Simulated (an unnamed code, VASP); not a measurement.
## CrN3: VASP beside the unnamed code

File POSCAR:

```
CrN3
1.0
    2.4032390000      4.1625300000      0.0000000000
   -2.4032390000      4.1625300000      0.0000000000
    0.0000000000     -2.7750200000      4.2458810000
Cr N
2 6
Direct
    0.0000000000      0.0000000000      0.0000000000
    0.5000000000      0.5000000000      0.5000000000
    0.8653000000      0.6347000000      0.7500000000
    0.2500000000      0.8653000000      0.7500000000
    0.6347000000      0.2500000000      0.7500000000
    0.1347000000      0.3653000000      0.2500000000
    0.7500000000      0.1347000000      0.2500000000
    0.3653000000      0.7500000000      0.2500000000
```

File INCAR.step1:

```
PREC = Accurate
ENCUT = 660
ISMEAR = -1
SIGMA = 0.0919
LREAL = F
LASPH = T
NELM = 200
ISPIN = 2
MAGMOM = -1.1 -1.1 1.1 1.1 1.1 1.1 1.1 1.1
LMAXMIX = 4
NBANDS = 41
GGA = PE
ALGO = Normal
EDIFF = 1E-5
LWAVE = T
LCHARG = F
GGA_COMPAT = F
```

The input INCAR.step2:

```
PREC = Accurate
ENCUT = 660
EDIFF = 1E-6
ISMEAR = -1
SIGMA = 0.0919
LREAL = F
LASPH = T
NELM = 200
ALGO = Normal
ISIF = 2
LWAVE = F
LCHARG = F
ISPIN = 2
MAGMOM = -1.1 -1.1 1.1 1.1 1.1 1.1 1.1 1.1
LORBIT = 11
LMAXMIX = 4
METAGGA = R2SCAN
LMIXTAU = T
NBANDS = 41
ISTART = 1
GGA_COMPAT = F
```

The input KPOINTS:

```
regular mesh
0
Gamma
  5 5 5
```

Input for the unnamed code:

```yaml
crystal:
  lattice:
    - [2.403239, 4.16253, 0.0]
    - [-2.403239, 4.16253, 0.0]
    - [0.0, -2.77502, 4.245881]
  atoms:
    - { symbol: Cr, position: [0.0, 0.0, 0.0], spin: -1.1 }
    - { symbol: Cr, position: [0.5, 0.5, 0.5], spin: -1.1 }
    - { symbol: "N", position: [0.8653, 0.6347, 0.75], spin: 1.1 }
    - { symbol: "N", position: [0.25, 0.8653, 0.75], spin: 1.1 }
    - { symbol: "N", position: [0.6347, 0.25, 0.75], spin: 1.1 }
    - { symbol: "N", position: [0.1347, 0.3653, 0.25], spin: 1.1 }
    - { symbol: "N", position: [0.75, 0.1347, 0.25], spin: 1.1 }
    - { symbol: "N", position: [0.3653, 0.75, 0.25], spin: 1.1 }
kpoints:
  mp_grid: { grid: [5, 5, 5], shift: [0, 0, 0] }
magnetization:
  spin_polarized: true
scf:
  occupations: { method: fermi_dirac, width: 0.0919 }
hamiltonian:
  pseudopotentials: { kind: paw }
  xc: r2scan
basis:
  ecutwfc: 500
output:
  forces: true
  stress: true
  eigenvalues: true
```

Alike in both runs: task single point; functional r2SCAN; k mesh 5 × 5 × 5; occupations fermi-dirac, width 0.0919 eV; collinear spin.

|  | VASP | unnamed code |
| --- | --- | --- |
| version | VASP 6.6.1 | unnamed code |
| potentials or method | VASP PAW PBE potentials, release 64 (Cr_pv, N), cutoff 660 eV | PAW plane waves |
| valence electrons in the cell | 54 | 58 |

|  | VASP | unnamed code | unnamed code less VASP |
| --- | --- | --- | --- |
| pressure (GPa) | 17.9 | 16.9 | -0.94 |
| traceless stress, the component that is largest in VASP (GPa) | 2.68 | 2.68 | -0.002 |
| rms of the force components (eV/Å) | 0.001 | 0.023 | +0.0215 |
| net moment per atom (μB) | 0.75 | 0.75 | -0.001 |
| size of the moment on the site where the two differ most (μB) | 1.48 | 1.11 | -0.368 |

VASP's potentials were made for PBE, not for r2SCAN. Site moments also hang on the region over which each program counts them. Atom by atom the forces differ by 0.022 eV/Å (rms over components). VASP's potentials hold 54 valence electrons a cell and the unnamed code's 58, so a difference there can come from the potentials and not from the codes. The unnamed code's warnings: stability check not made.

How long it took:

- unnamed code: 47 s of wall time on 1 thread of an Arm Neoverse V1, started by `dft run input.yaml --threads 1 --pin off --max-ram 2560MiB --backend cpu --events-out ev --progress --plain --runs-dir out`.

Each run was timed once on a shared host, so it is rough. A time includes anything else that the run computed. The unnamed code was a development build. These times show the scale of the cost.
